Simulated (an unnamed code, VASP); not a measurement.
**Co: VASP beside the unnamed code**

INCAR

```
ALGO = Normal ; DIPOL = 0.5 0.5 0.500
EDIFF = 1E-6 ; ENCUT = 510
GGA = PE ; GGA_COMPAT = False
IDIPOL = 3 ; ISIF = 2
ISMEAR = -1 ; ISPIN = 2
LASPH = True ; LCHARG = False
LDIPOL = True ; LMAXMIX = 4
LORBIT = 11 ; LREAL = False
LWAVE = False ; MAGMOM = 2 2 2 2 2
NBANDS = 54 ; NELM = 200
NELMDL = -8 ; PREC = Accurate
SIGMA = 0.05
```

Contents of KPOINTS:

```
k-points
0
Gamma
  12 12 1
```

The input POSCAR:

```
Co
1.0
    2.5190008694      0.0000000000      0.0000000000
   -1.2595004347      2.1815187451      0.0000000000
    0.0000000000      0.0000000000     23.1820000000
Co
5
Direct
    0.3333333333      0.6666666666      0.3235268743
    0.6666666667      0.3333333334      0.4117634371
    0.3333333333      0.6666666666      0.5000000000
    0.6666666667      0.3333333334      0.5882365629
    0.3333333333      0.6666666666      0.6764731257
```

Contents of input.yaml:

```yaml
crystal:
  lattice:
    - [2.5190008694, 0.0, 0.0]
    - [-1.2595004347, 2.1815187451, 0.0]
    - [0.0, 0.0, 23.182]
  atoms:
    - { symbol: Co, position: [0.3333333333, 0.6666666666, 0.3235268743], spin: 2.0 }
    - { symbol: Co, position: [0.6666666667, 0.3333333334, 0.4117634371], spin: 2.0 }
    - { symbol: Co, position: [0.3333333333, 0.6666666666, 0.5], spin: 2.0 }
    - { symbol: Co, position: [0.6666666667, 0.3333333334, 0.5882365629], spin: 2.0 }
    - { symbol: Co, position: [0.3333333333, 0.6666666666, 0.6764731257], spin: 2.0 }
hamiltonian:
  xc: pbe
  pseudopotentials: { kind: paw }
magnetization:
  spin_polarized: true
kpoints:
  mp_grid: { grid: [12, 12, 1] }
scf:
  occupations: { method: fermi_dirac, width: 0.05 }
output:
  forces: true
  eigenvalues: true
efield:
  axis: 3
  dipole_correction: true
  ramp_width: 0.04
```

Alike in both runs: task single point; functional PBE; k mesh 12 × 12 × 1; occupations fermi-dirac, width 0.05 eV; collinear spin.

|  | VASP | unnamed code |
| --- | --- | --- |
| version | VASP 6.6.1 | unnamed code |
| potentials or method | VASP PAW PBE potentials, release 64 (Co_sv) | unnamed-code PAW |
| plane-wave cutoff (eV) | 510 | 420 |
| valence electrons in the cell | 85 | 85 |

VASP gave:

| Quantity | Value |
| --- | --- |
| gap on the k mesh at the Fermi level (eV) | none |
| rms of the force components (eV/Å) | 0.235 |
| net moment per atom (μB) | 1.74 |
| size of the moment on the site where the two differ most (μB) | 1.83 |

Q: Estimate the unnamed code's values.

A: gap on the k mesh at the Fermi level (eV): none; rms of the force components (eV/Å): 0.233; net moment per atom (μB): 1.74; size of the moment on the site where the two differ most (μB): 1.85.

Site moments also hang on the region over which each program counts them. Atom by atom the forces differ by 0.003 eV/Å (rms over components). A gap of «none» marks a metal or a gap that the smearing closes.

How long it took:

|  | VASP | unnamed code |
| --- | --- | --- |
| wall time | not given | 15 s |
| run on | 1 core | 4 threads |
| processor | Intel Xeon Platinum 8488C (Sapphire Rapids) | Arm Neoverse V1 |
| launch command | `mpirun -np 1 vasp_std > vasp.out` | `dft run input.yaml --threads 4 --pin off --max-ram 11264MiB --backend cpu --events-out ev --progress --plain --runs-dir out` |

Each time is that of a single run on a host shared with other jobs, which can slow it. A time includes anything else that the run computed. The unnamed code was a development build. These times show the scale of the cost.
